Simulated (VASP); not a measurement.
# ZnAg (Pm-3m) in VASP: single point with LDA

Aim: the single point of ZnAg with LDA.

Everything below comes from runs of VASP 6.6.1. Logs are shortened: lines on timing, memory, paths and dates and some standing lists are left out, and cuts for length are marked.

## 1. The cell of the first run

The structure is cubic, space group Pm-3m (No. 221). Conventional cell: a = 3.156 Å, b = 3.156 Å, c = 3.156 Å, α = 90.00°, β = 90.00°, γ = 90.00°. Zn (site symmetry m-3m) has 8 Ag at 2.73 Å and 6 Zn at 3.16 Å within 3.6 Å. Ag (site symmetry m-3m) has 8 Zn at 2.73 Å and 6 Ag at 3.16 Å within 3.6 Å.

## 2. Single point, LDA

INCAR reads:

```
ALGO = Normal
EDIFF = 1E-6
ENCUT = 500
GGA_COMPAT = False
ISIF = 2
ISMEAR = -1
LASPH = True
LCHARG = False
LREAL = False
LWAVE = False
NBANDS = 18
NELM = 120
PREC = Accurate
SIGMA = 0.1
```

KPOINTS reads:

```
k-points
0
Gamma
  11 11 11
```

POSCAR reads:

```
ZnAg
1.0
    3.1560000000      0.0000000000      0.0000000000
    0.0000000000      3.1560000000      0.0000000000
    0.0000000000      0.0000000000      3.1560000000
Zn Ag
1 1
Direct
    0.5000000000      0.5000000000      0.5000000000
    0.0000000000      0.0000000000      0.0000000000
```

Potentials or basis: VASP PAW LDA potentials, release 64 (Zn, Ag).

Launch:

```sh
$ cat potpaw_LDA.64/Zn/POTCAR potpaw_LDA.64/Ag/POTCAR > POTCAR
$ mpirun -np 1 vasp_std > vasp.out
```

OUTCAR:

```text
EDIFF = 1E-6
   ENCUT = 500
   ISIF = 2
   ISMEAR = -1
   LASPH = True
   LREAL = False
   NELM = 120
   PREC = Accurate

 ion  position               nearest neighbor table
   1  0.500  0.500  0.500-   2 2.73   2 2.73   2 2.73   2 2.73   2 2.73   2 2.73   2 2.73   2 2.73

   2  0.000  0.000  0.000-   1 2.73   1 2.73   1 2.73   1 2.73   1 2.73   1 2.73   1 2.73   1 2.73

  LATTYP: Found a simple cubic cell.
 ALAT       =     3.1560000000

  Lattice vectors:

 A1 = (   3.1560000000,   0.0000000000,   0.0000000000)
 A2 = (   0.0000000000,   3.1560000000,   0.0000000000)
 A3 = (   0.0000000000,   0.0000000000,   3.1560000000)

Analysis of symmetry for initial positions (statically):
=====================================================================
 Subroutine PRICEL returns:
 Original cell was already a primitive cell.

 Routine SETGRP: Setting up the symmetry group for a
 simple cubic supercell.

 Subroutine GETGRP returns: Found 48 space group operations
 (whereof 48 operations were pure point group operations)
 out of a pool of 48 trial point group operations.

The static configuration has the point symmetry O_h .

Analysis of symmetry for dynamics (positions and initial velocities):
=====================================================================
 Subroutine PRICEL returns:
 Original cell was already a primitive cell.

 Routine SETGRP: Setting up the symmetry group for a
 simple cubic supercell.

 Subroutine GETGRP returns: Found 48 space group operations
 (whereof 48 operations were pure point group operations)
 out of a pool of 48 trial point group operations.

The dynamic configuration has the point symmetry O_h .

 Subroutine INISYM returns: Found 48 space group operations
 (whereof 48 operations are pure point group operations),
 and found     1 'primitive' translations

----------------------------------------------------------------------------------------

                                     Primitive cell

  volume of cell :      31.4348

  direct lattice vectors                    reciprocal lattice vectors
     3.156000000  0.000000000  0.000000000     0.316856781  0.000000000  0.000000000
     0.000000000  3.156000000  0.000000000     0.000000000  0.316856781  0.000000000
     0.000000000  0.000000000  3.156000000     0.000000000  0.000000000  0.316856781

  length of vectors
[... 74 lines left out ...]
   ISTART =      0    job   : 0-new  1-cont  2-samecut
   ICHARG =      2    charge: 1-file 2-atom 10-const
   ISPIN  =      1    spin polarized calculation?
   LNONCOLLINEAR =      F non collinear calculations
   LSORBIT =      F    spin-orbit coupling
   LASPH  =      T    aspherical Exc in radial PAW
   ENCUT  =  500.0 eV  36.75 Ry    6.06 a.u.   5.75  5.75  5.75*2*pi/ulx,y,z
   NELM   =    120;   NELMIN=  2; NELMDL= -5     # of ELM steps
   EDIFF  = 0.1E-05   stopping-criterion for ELM
   LREAL  =      F    real-space projection
   EDIFFG = 0.1E-04   stopping-criterion for IOM
   NSW    =      0    number of steps for IOM
   IBRION =     -1    ionic relax: 0-MD 1-quasi-New 2-CG
   NFREE  =      0    steps in history (QN), initial steepest desc. (CG)
   ISIF   =      2    stress and relaxation
   ISYM   =      2    0-nonsym 1-usesym 2-fastsym
   POTIM  = 0.5000    time-step for ionic-motion
   TEBEG  =    0.0;   TEEND  =   0.0 temperature during run
   PSTRESS=    0.0 pullay stress
   NELECT =      23.0000    total number of electrons
   NUPDOWN=      -1.0000    fix difference up-down
   EMIN   =  10.00;   EMAX   =-10.00  energy-range for DOS
   EFERMI =   0.00;   METHOD = LEGACY
   ISMEAR =    -1;   SIGMA  =   0.10  broadening in eV -4-tet -1-fermi 0-gaus
   EFERMI_NEDOS =   21; number of points for ismear=-14 and -15
   IALGO  =     38    algorithm
   IMIX   =      4    mixing-type and parameters
     AMIX     =   0.40;   BMIX     =  1.00
     AMIX_MAG =   1.60;   BMIX_MAG =  1.00
  volume/ion in A,a.u.               =      15.72       106.07
  Fermi-wavevector in a.u.,A,eV,Ry     =   1.475187  2.787699 29.608687  2.176177
  Thomas-Fermi vector in A             =   2.589867
   LORBIT       =      0    0 simple, 1 ext, 2 COOP (PROOUT), +10 PAW based schemes
   GGA     = CA    functional components
   LHFCALC =     F    Hartree Fock is set to
   AEXX    =    0.0000 exact exchange contribution
   IVDW    =     0    specifies the selected vdW correction
   LEPSILON=     F    determine dielectric tensor
   LRPA    =     F    only Hartree local field effects (RPA)
 non-spin polarized calculation
  energy-cutoff  :      500.00
  volume of cell :       31.43
 maximum number of plane-waves:       812
 NGX is ok and might be reduce to    24

 number of electron      23.0000018 magnetization

 Free energy of the ion-electron system (eV)
  ---------------------------------------------------
  ext. energy  EPLUGINS =         0.00000000
  ---------------------------------------------------
  free energy    TOTEN  =        -5.74395609 eV

  energy without entropy =       -5.72826486  energy(sigma->0) =       -5.73611047

 E-fermi :   6.0743     XC(G=0): -12.4185

 val. band max:        6.0529615278   @ k =   0.4545   0.4545   0.2727
 cond. band min:       6.3863423378   @ k =   0.4545   0.3636   0.2727
 fundamental gap:      0.3333808100
 Fermi energy:         6.0743452060

 k-point     1 :       0.0000    0.0000    0.0000
  band No.  band energies     occupation
      1      -3.3672      2.00000
      2      -1.8566      2.00000
      3      -1.8566      2.00000
      4      -1.2840      2.00000
      5      -1.2840      2.00000
      6      -1.2840      2.00000
[... 481 lines left out ...]
      5      -1.3020      2.00000
      6      -1.1797      2.00000
[... 10 lines left out ...]
     17      19.6819      0.00000
     18      20.3120      0.00000

 [... further k-points ...]
[... 5 lines left out ...]
  --------------------------------------------------------------------------------------
  -------------------------------------------------------------------------------------
  Total       -1.5283518     -1.5283518     -1.5283518     -0.0000000     -0.0000000      0.0000000
  in kB      -77.8973919    -77.8973919    -77.8973919     -0.0000000     -0.0000000      0.0000000
  external PRESSURE =     -77.8973919 kB  Pullay stress =       0.0000000 kB

 VOLUME and BASIS-vectors are now :
 -----------------------------------------------------------------------------
  energy-cutoff  :      500.00
  volume of cell :       31.43
      direct lattice vectors                 reciprocal lattice vectors
     3.156000000  0.000000000  0.000000000     0.316856781  0.000000000  0.000000000
     0.000000000  3.156000000  0.000000000     0.000000000  0.316856781  0.000000000
     0.000000000  0.000000000  3.156000000     0.000000000  0.000000000  0.316856781

 POSITION                                       TOTAL-FORCE (eV/Angst)
 -----------------------------------------------------------------------------------
      1.57800      1.57800      1.57800         0.000000      0.000000      0.000000
      0.00000      0.00000      0.00000         0.000000      0.000000      0.000000
 -----------------------------------------------------------------------------------
    total drift:                                0.000000      0.000000     -0.000000

  FREE ENERGIE OF THE ION-ELECTRON SYSTEM (eV)
  ---------------------------------------------------
  free  energy   TOTEN  =        -5.7439560856 eV

  energy  without entropy=       -5.7282648608  energy(sigma->0) =       -5.73611047
```

Run time: 14 s. Hardware: 1 thread of Intel Xeon 8481C, shared host; peak memory 0.15 GiB.

Results:

* Free energy: -5.7440 eV
* Pressure: -7.8 GPa
* Band gap on the k mesh: zero (an odd number of electrons rules out a gap without spin polarisation)

Caveat: the cell stands under tension.

The gap in the log of VASP goes by the Fermi energy; the results here count the filled bands.